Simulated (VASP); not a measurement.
# Si (P-1) in VASP: further runs, part 2 of 2

VASP 6.6.1. The steps go on from the part before.

### Step 3. Single point, PBE+D3(BJ)

Input file INCAR:

```
SYSTEM = Si
PREC = Accurate
ENCUT = 500
EDIFF = 1E-6
ISMEAR = 0
SIGMA = 0.05
LREAL = .FALSE.
LASPH = .TRUE.
NELM = 120
ALGO = Normal
ISIF = 2
LWAVE = .FALSE.
LCHARG = .TRUE.
GGA = PE
IVDW = 12
LELF = .TRUE.
LVHAR = .TRUE.
NBANDS = 36
GGA_COMPAT = .FALSE.
```

Input file KPOINTS:

```
regular mesh
0
G
  5 7 3
  0 0 0
```

Input file POSCAR:

```
Si
1.0
    5.4695214896      0.0000000000      0.0000000000
    0.0000000000      2.7347607448     -2.7347607448
    1.3673803724      9.2298175138      7.1787469552
Si
12
Direct
    0.4375041667     -0.0937437500      0.2499833333
   -0.1041625000      0.3437562500      0.4166500000
    0.3541708333     -0.2187437500      0.5833166667
   -0.1874958333      0.2187562500      0.7499833333
    0.2708375000     -0.3437437500      0.9166500000
   -0.0208291667      0.4687562500      0.0833166667
    0.6458375000     -0.1562437500      0.4166500000
    0.1041708333      0.2812562500      0.5833166667
    0.5625041667     -0.2812437500      0.7499833333
    0.0208375000      0.1562562500      0.9166500000
    0.7291708333     -0.0312437500      0.0833166667
    0.1875041667      0.4062562500      0.2499833333
```

Potentials or basis: VASP PAW PBE potentials, release 64 (Si).

The run is started by

```bash
$ cat potpaw_PBE.64/Si/POTCAR > POTCAR
$ mpirun -np 1 vasp_std > vasp.out
```

OUTCAR:

```text
SYSTEM = Si
   PREC = Accurate
   ENCUT = 500
   EDIFF = 1E-6
   ISMEAR = 0
   LREAL = .FALSE.
   LASPH = .TRUE.
   NELM = 120
   ISIF = 2
   GGA = PE
   IVDW = 12
 IVDW          = 12

 ion  position               nearest neighbor table
   1  0.438  0.906  0.250-  11 2.37  12 2.37  12 2.37   7 2.37
   2  0.896  0.344  0.417-   7 2.37   7 2.37   8 2.37  12 2.37
   3  0.354  0.781  0.583-   9 2.37   8 2.37   8 2.37   7 2.37
   4  0.813  0.219  0.750-   8 2.37   9 2.37   9 2.37  10 2.37
   5  0.271  0.656  0.917-  10 2.37  10 2.37   9 2.37   6 2.42
   6  0.979  0.469  0.083-  12 2.37  11 2.37  11 2.37  10 2.42   5 2.42  10 3.10
   7  0.646  0.844  0.417-   2 2.37   2 2.37   1 2.37   3 2.37
   8  0.104  0.281  0.583-   4 2.37   3 2.37   3 2.37   2 2.37
   9  0.563  0.719  0.750-   3 2.37   4 2.37   4 2.37   5 2.37
  10  0.021  0.156  0.917-   5 2.37   5 2.37   4 2.37   6 2.42  11 2.42   6 3.10
  11  0.729  0.969  0.083-   1 2.37   6 2.37   6 2.37  10 2.42
  12  0.188  0.406  0.250-   6 2.37   1 2.37   1 2.37   2 2.37

  LATTYP: Found a triclinic cell.
 ALAT       =     5.4695214896
 B/A-ratio  =     1.2247448714
 C/A-ratio  =     2.9804047544
 COS(alpha) =     0.0171221832
 COS(beta)  =     0.4194061220
 COS(gamma) =     0.8164965809

  Lattice vectors:

 A1 = (  -5.4695214896,   0.0000000000,   0.0000000000)
 A2 = (  -5.4695214896,   2.7347607448,  -2.7347607448)
 A3 = (  -6.8369018620, -14.6993390034,  -1.7092254656)

Analysis of symmetry for initial positions (statically):
=====================================================================
 Subroutine PRICEL returns:
 Original cell was already a primitive cell.

 Routine SETGRP: Setting up the symmetry group for a
 triclinic supercell.

 Subroutine GETGRP returns: Found  2 space group operations
 (whereof  1 operations were pure point group operations)
 out of a pool of  2 trial point group operations.

The static configuration has the point symmetry C_1 .
 The point group associated with its full space group is S_2 .

Analysis of symmetry for dynamics (positions and initial velocities):
[... 164 lines left out ...]
 Gauss-broadening in eV      SIGMA  =   0.05
  energy-cutoff  :      500.00
  volume of cell :      245.44
 maximum number of plane-waves:      6257
   NGX = 19   NGY = 15   NGZ = 43

 number of electron      47.9999998 magnetization

 Free energy of the ion-electron system (eV)
  ---------------------------------------------------
  ext. energy  EPLUGINS =         0.00000000
  ---------------------------------------------------
  free energy    TOTEN  =       -62.35947167 eV

  energy without entropy =      -62.35610377  energy(sigma->0) =      -62.35778772

 E-fermi :   5.9567     XC(G=0):  -9.3451

 val. band max:        5.9486996724   @ k =  -0.2000   0.0000   0.3333
 cond. band min:       5.9637014827   @ k =   0.0000  -0.2857   0.3333
 fundamental gap:      0.0150018103
 Fermi energy:         5.9567108228

 k-point     1 :       0.0000    0.0000    0.0000
  band No.  band energies     occupation
      1      -6.6397      2.00000
      2      -5.7164      2.00000
      3      -5.3114      2.00000
      4      -3.4317      2.00000
      5      -3.0215      2.00000
      6      -2.1841      2.00000
[... 925 lines left out ...]
     35       9.4622      0.00000
     36       9.5791      0.00000

 [... further k-points ...]

------------------------ aborting loop because EDIFF is reached ----------------------------------------

 Edisp (eV)   -3.66957

 E8    (eV) :    -1.5166

  FORCE on cell =-STRESS in cart. coord.  units (eV):
  Direction    XX          YY          ZZ          XY          YZ          ZX
  --------------------------------------------------------------------------------------
  -------------------------------------------------------------------------------------
  Total      -3.12583    -2.65645    -2.67769     1.52692     1.18719     0.01336
  in kB     -20.40498   -17.34093   -17.47962     9.96754     7.74981     0.08719
  external pressure =      -18.41 kB  Pullay stress =        0.00 kB

 VOLUME and BASIS-vectors are now :
 -----------------------------------------------------------------------------
  energy-cutoff  :      500.00
  volume of cell :      245.44
      direct lattice vectors                 reciprocal lattice vectors
     5.469521490  0.000000000  0.000000000     0.182831350 -0.015235946 -0.015235946
     0.000000000  2.734760745 -2.734760745     0.000000000  0.159977432 -0.205685269
     1.367380372  9.229817514  7.178746955     0.000000000  0.060943783  0.060943783

 POSITION                                       TOTAL-FORCE (eV/Angst)
 -----------------------------------------------------------------------------------
      2.73476      4.78569     -0.68383        -0.279984      0.142801     -0.001151
      5.46952      4.78569      2.05093         0.023975      0.007340     -0.023083
      2.73476      7.52046      2.05093        -0.189471      0.074912      0.038577
      5.46952      7.52046      4.78569        -0.089648      0.109586      0.005619
      2.73476     10.25522      4.78569         0.190291      0.579711     -0.132312
      5.46952      2.05093     -0.68383         0.701390      1.734678      1.040408
      4.10214      6.15307      0.68355         0.189471     -0.074912     -0.038577
      1.36738      6.15307      3.41831        -0.023975     -0.007340      0.023083
      4.10214      8.88784      3.41831         0.279984     -0.142801      0.001151
      1.36738      8.88784      6.15307        -0.701390     -1.734678     -1.040408
      4.10214      3.41831     -2.05121        -0.190291     -0.579711      0.132312
      1.36738      3.41831      0.68355         0.089648     -0.109586     -0.005619
 -----------------------------------------------------------------------------------
    total drift:                               -0.000000      0.000000     -0.000000

  FREE ENERGIE OF THE ION-ELECTRON SYSTEM (eV)
  ---------------------------------------------------
  free  energy   TOTEN  =       -66.0290366944 eV

  energy  without entropy=      -66.0256687849  energy(sigma->0) =      -66.02735274
```

OSZICAR:

```text
N       E                     dE             d eps       ncg     rms          rms(c)
DAV:   1     0.105827589778E+03    0.10583E+03   -0.17626E+04  3816   0.106E+03
DAV:   2    -0.540860310673E+02   -0.15991E+03   -0.14948E+03  4696   0.158E+02
DAV:   3    -0.631334788507E+02   -0.90474E+01   -0.88106E+01  4880   0.337E+01
DAV:   4    -0.633313557250E+02   -0.19788E+00   -0.19678E+00  4904   0.609E+00
DAV:   5    -0.633367315548E+02   -0.53758E-02   -0.53692E-02  4964   0.921E-01    0.115E+01
DAV:   6    -0.626164667175E+02    0.72026E+00   -0.55477E-01  4544   0.260E+00    0.690E+00
DAV:   7    -0.623564954089E+02    0.25997E+00   -0.73463E-01  4600   0.291E+00    0.618E-01
DAV:   8    -0.623573312266E+02   -0.83582E-03   -0.58670E-02  4568   0.970E-01    0.353E-01
DAV:   9    -0.623587025777E+02   -0.13714E-02   -0.48047E-03  4844   0.275E-01    0.168E-01
DAV:  10    -0.623592626663E+02   -0.56009E-03   -0.69090E-04  4452   0.101E-01    0.793E-02
DAV:  11    -0.623594592018E+02   -0.19654E-03   -0.19778E-04  4460   0.608E-02    0.180E-02
DAV:  12    -0.623594691514E+02   -0.99496E-05   -0.21641E-05  4912   0.189E-02    0.100E-02
DAV:  13    -0.623594717122E+02   -0.25608E-05   -0.41220E-06  4428   0.823E-03    0.241E-03
DAV:  14    -0.623594716749E+02    0.37235E-07   -0.18667E-07  2532   0.190E-03
   1 F= -.66029037E+02 E0= -.66027353E+02  d E =-.336791E-02
```

It took 9.6 min on 1 thread of Oxide Virtual Turin-like, shared host; peak memory 0.44 GiB.

Results:

```
Free energy                : -66.0290 eV
Pressure                   : -1.8 GPa
Largest force              : 2.141 eV/Å
Band gap on the k mesh     : zero (bands 24 and 25 overlap by 0.79 eV)
Dispersion energy per atom : -0.306 eV
```

Forces in eV/Å, atoms in the order of the input:
```
Si  -0.280  0.143 -0.001
Si   0.024  0.007 -0.023
Si  -0.189  0.075  0.039
Si  -0.090  0.110  0.006
Si   0.190  0.580 -0.132
Si   0.701  1.735  1.040
Si   0.189 -0.075 -0.039
Si  -0.024 -0.007  0.023
Si   0.280 -0.143  0.001
Si  -0.701 -1.735 -1.040
Si  -0.190 -0.580  0.132
Si   0.090 -0.110 -0.006
```

Levels at points of the mesh, in eV from the Fermi level:
| k point | band 22 | band 23 | band 24 | band 25 | band 26 | band 27 |
| --- | --- | --- | --- | --- | --- | --- |
| (0.00, 0.00, 0.00) | -0.64 | -0.59 | -0.08 | 0.43 | 0.51 | 0.68 |

Caveat: three body term missing; semilocal functionals underestimate gaps, and a narrow one can read as zero; forces of over 1 eV/Å act on the atoms, so gaps and moduli don't describe the material at rest.

The gap in the log of VASP goes by the Fermi energy; the results here count the filled bands.